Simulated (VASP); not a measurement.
# SnSe (Fm-3m) in VASP: single point with LDA

Aim: the single point of SnSe with LDA.

All numbers are computed with VASP 6.6.1; they aren't measurements. Logs are shortened: lines on timing, memory, paths and dates and some standing lists are left out, and cuts for length are marked.

## Step 1: The cell of the first run

The structure is cubic, space group Fm-3m (No. 225). Conventional cell: a = 6.020 Å, b = 6.020 Å, c = 6.020 Å, α = 90.00°, β = 90.00°, γ = 90.00°. Within 4.0 Å of Sn (site symmetry m-3m) lie 6 Se at 3.01 Å. Within 4.0 Å of Se (site symmetry m-3m) lie 6 Sn at 3.01 Å.

## Step 2: Single point, LDA, non-collinear spin, zero start, spin-orbit coupling

Input file INCAR:

```
PREC     = Accurate       # precision mode
ENCUT    = 500            # plane-wave cutoff, eV
EDIFF    = 1E-6           # SCF threshold, eV
ISMEAR   = 1              # smearing method
SIGMA    = 0.05           # smearing width, eV
LREAL    = F              # projectors in reciprocal space
LASPH    = T              # aspherical terms in the spheres
NELM     = 200            # most SCF steps
ALGO     = Normal         # electronic algorithm
ISIF     = 2              # what is computed and relaxed
LWAVE    = F              # write WAVECAR
LCHARG   = F              # write CHGCAR
MAGMOM   = 0 0 0 0 0 0    # initial moments
LORBIT   = 11             # projections on sites
LSORBIT  = T              # spin-orbit coupling
GGA_COMPAT= F            
LORBMOM  = T            
NBANDS   = 32             # bands
```

Input file KPOINTS:

```
regular mesh
0
Gamma
  6 6 6
```

Input file POSCAR:

```
SnSe
1.0
    0.0000000000      3.0100000000      3.0100000000
    3.0100000000      0.0000000000      3.0100000000
    3.0100000000      3.0100000000      0.0000000000
Sn Se
1 1
Direct
    0.0000000000      0.0000000000      0.0000000000
    0.5000000000      0.5000000000      0.5000000000
```

Potentials or basis: VASP PAW LDA potentials, release 64 (Sn_d, Se).

On the command line:

```bash
> cat potpaw_LDA.64/Sn_d/POTCAR potpaw_LDA.64/Se/POTCAR > POTCAR
> mpirun -np 1 vasp_ncl > vasp.out
```

OUTCAR:

```text
PREC = Accurate
   ENCUT = 500
   EDIFF = 1E-6
   ISMEAR = 1
   LREAL = F
   LASPH = T
   NELM = 200
   ISIF = 2
   LORBIT = 11
   LSORBIT = T

 ion  position               nearest neighbor table
   1  0.000  0.000  0.000-   2 3.01   2 3.01   2 3.01   2 3.01   2 3.01   2 3.01
   2  0.500  0.500  0.500-   1 3.01   1 3.01   1 3.01   1 3.01   1 3.01   1 3.01

  LATTYP: Found a face centered cubic cell.
 ALAT       =     6.0200000000

  Lattice vectors:

 A1 = (   0.0000000000,   3.0100000000,   3.0100000000)
 A2 = (   3.0100000000,   0.0000000000,   3.0100000000)
 A3 = (   3.0100000000,   3.0100000000,   0.0000000000)

Analysis of symmetry for initial positions (statically):
=====================================================================
 Subroutine PRICEL returns:
 Original cell was already a primitive cell.

 Routine SETGRP: Setting up the symmetry group for a
 face centered cubic supercell.

 Subroutine GETGRP returns: Found 48 space group operations
 (whereof 48 operations were pure point group operations)
 out of a pool of 48 trial point group operations.

The static configuration has the point symmetry O_h .

Analysis of symmetry for dynamics (positions and initial velocities):
=====================================================================
 Subroutine PRICEL returns:
 Original cell was already a primitive cell.

 Routine SETGRP: Setting up the symmetry group for a
 face centered cubic supercell.

 Subroutine GETGRP returns: Found 48 space group operations
 (whereof 48 operations were pure point group operations)
 out of a pool of 48 trial point group operations.

The dynamic configuration has the point symmetry O_h .

Analysis of structural, dynamic, and magnetic symmetry:
=====================================================================
 Subroutine PRICEL returns:
 Original cell was already a primitive cell.

 Routine SETGRP: Setting up the symmetry group for a
 face centered cubic supercell.

 Subroutine GETGRP returns: Found 48 space group operations
 (whereof 48 operations were pure point group operations)
 out of a pool of 48 trial point group operations.

The overall configuration has the point symmetry O_h .

 Subroutine INISYM returns: Found 48 space group operations
 (whereof 48 operations are pure point group operations),
 and found     1 'primitive' translations

----------------------------------------------------------------------------------------
[... 725 lines left out ...]
 -----------------------------------------------------------------------------------
    total drift:                                0.000000     -0.000000     -0.000000

  FREE ENERGIE OF THE ION-ELECTRON SYSTEM (eV)
  ---------------------------------------------------
  free  energy   TOTEN  =        -9.5617124202 eV

  energy  without entropy=       -9.5617661045  energy(sigma->0) =       -9.56173031

 orbital moment (x)

 # of ion     p       d       tot
 ----------------------------------------
  1         0.000  -0.000  -0.000
  2         0.000  -0.000  -0.000
 ----------------------------------------
            0.000  -0.000  -0.000

 orbital moment (y)

 # of ion     p       d       tot
 ----------------------------------------
  1         0.000  -0.000  -0.000
  2         0.000   0.000   0.000
 ----------------------------------------
            0.000  -0.000  -0.000

 orbital moment (z)

 # of ion     p       d       tot
 ----------------------------------------
  1         0.000   0.000   0.000
  2         0.000   0.000   0.000
 ----------------------------------------
            0.000   0.000   0.000

 Spin-Orbit-Coupling matrix elements

 Ion:    1  E_soc:     -0.0939137
 l=   1
     0.0000000    -0.0093132    -0.0093132
    -0.0093132     0.0000000    -0.0093132
    -0.0093132    -0.0093132     0.0000000
 l=   2
     0.0000000    -0.0012650     0.0000000    -0.0012650    -0.0050741
    -0.0012650     0.0000000    -0.0038056    -0.0012650    -0.0012685
     0.0000000    -0.0038056     0.0000000    -0.0038056     0.0000000
    -0.0012650    -0.0012650    -0.0038056     0.0000000    -0.0012685
    -0.0050741    -0.0012685     0.0000000    -0.0012685     0.0000000
 l=   3
     0.0000000     0.0000000     0.0000000     0.0000000     0.0000000     0.0000000     0.0000000
     0.0000000     0.0000000     0.0000000     0.0000000     0.0000000     0.0000000     0.0000000
     0.0000000     0.0000000     0.0000000     0.0000000     0.0000000     0.0000000     0.0000000
     0.0000000     0.0000000     0.0000000     0.0000000     0.0000000     0.0000000     0.0000000
     0.0000000     0.0000000     0.0000000     0.0000000     0.0000000     0.0000000     0.0000000
     0.0000000     0.0000000     0.0000000     0.0000000     0.0000000     0.0000000     0.0000000
     0.0000000     0.0000000     0.0000000     0.0000000     0.0000000     0.0000000     0.0000000

 Ion:    2  E_soc:     -0.0450188
 l=   1
     0.0000000    -0.0075126    -0.0075126
    -0.0075126     0.0000000    -0.0075126
    -0.0075126    -0.0075126     0.0000000
 l=   2
     0.0000000    -0.0000018     0.0000000    -0.0000018     0.0000112
    -0.0000018     0.0000000     0.0000084    -0.0000018     0.0000028
     0.0000000     0.0000084     0.0000000     0.0000084     0.0000000
    -0.0000018    -0.0000018     0.0000084     0.0000000     0.0000028
     0.0000112     0.0000028     0.0000000     0.0000028     0.0000000
 l=   3
     0.0000000     0.0000000     0.0000000     0.0000000     0.0000000     0.0000000     0.0000000
     0.0000000     0.0000000     0.0000000     0.0000000     0.0000000     0.0000000     0.0000000
     0.0000000     0.0000000     0.0000000     0.0000000     0.0000000     0.0000000     0.0000000
     0.0000000     0.0000000     0.0000000     0.0000000     0.0000000     0.0000000     0.0000000
     0.0000000     0.0000000     0.0000000     0.0000000     0.0000000     0.0000000     0.0000000
     0.0000000     0.0000000     0.0000000     0.0000000     0.0000000     0.0000000     0.0000000
     0.0000000     0.0000000     0.0000000     0.0000000     0.0000000     0.0000000     0.0000000

 total charge

# of ion       s       p       d       tot
------------------------------------------
    1        1.385   0.694   9.985  12.064
    2        1.487   2.274   0.025   3.786
--------------------------------------------------
tot          2.872   2.967  10.011  15.850

 magnetization (x)

# of ion       s       p       d       tot
------------------------------------------
    1        0.000   0.000   0.000   0.000
    2        0.000   0.000   0.000   0.000
--------------------------------------------------
tot          0.000   0.000   0.000   0.000

 magnetization (y)

# of ion       s       p       d       tot
------------------------------------------
    1        0.000   0.000   0.000   0.000
    2        0.000  -0.000   0.000   0.000
--------------------------------------------------
tot          0.000  -0.000   0.000   0.000

 magnetization (z)

# of ion       s       p       d       tot
------------------------------------------
    1        0.000   0.000   0.000   0.000
    2        0.000  -0.000   0.000  -0.000
--------------------------------------------------
tot          0.000  -0.000   0.000  -0.000
```

Wall time 61 s (1 thread of Intel Xeon 8481C, shared host); peak memory 0.26 GiB.

Results:

```
Free energy                                           : -9.5617 eV
Pressure                                              : -3.6 GPa
Net moment                                            : 0.00 μB per cell
Valence electrons inside the program's atomic spheres : Sn 12.06; Se 3.79
```

Moments on the atoms (μB; x, y, z):
```
Sn  0.00 0.00 0.00
Se  0.00 0.00 0.00
```

Caveat: the cell stands under tension.
